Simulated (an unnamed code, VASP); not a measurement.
## Two plane-wave programs on Ga

```
Ga
1.0
    -1.35614    1.35614    2.26404
     1.35614   -1.35614    2.26404
     1.35614    1.35614   -2.26404
Ga
1
Direct
  0.00000 0.00000 0.00000
```

Alike in both runs: task single point; functional HSE06; k mesh 8 × 8 × 8; occupations fermi-dirac, width 0.05 eV; no spin polarisation.

|  | VASP | unnamed code |
| --- | --- | --- |
| version | VASP 6.6.1 | unnamed code |
| potentials or method | VASP PAW PBE potentials, release 64 (Ga_d) | unnamed-code PAW |
| plane-wave cutoff (eV) | 520 | 420 |
| valence electrons in the cell | 13 | 13 |

```tsv
	VASP	unnamed code	unnamed code less VASP
gap on the k mesh at the Fermi level (eV)	none	none	-
pressure (GPa)	7.6	7.3	-0.38
traceless stress, the component that is largest in VASP (GPa)	0.31	0.34	+0.032
```

A gap of «none» marks a metal or a gap that the smearing closes.

The k mesh is coarse, so the values compare programs but aren't converged.

How long it took:

|  | VASP | unnamed code |
| --- | --- | --- |
| wall time | not given | 16 s |
| run on | 4 cores (one MPI rank each) | 2 threads |
| processor | AMD EPYC 7R43 (Zen 3) | AMD EPYC 7R13 (Zen 3) |
| GPUs | none | 1 NVIDIA H100 GPU |
| launch command | `mpirun -np 4 vasp_std > vasp.out` | not recorded |

Each time is that of a single run on a host shared with other jobs, which can slow it. A time includes anything else that the run computed. The unnamed code was a development build.
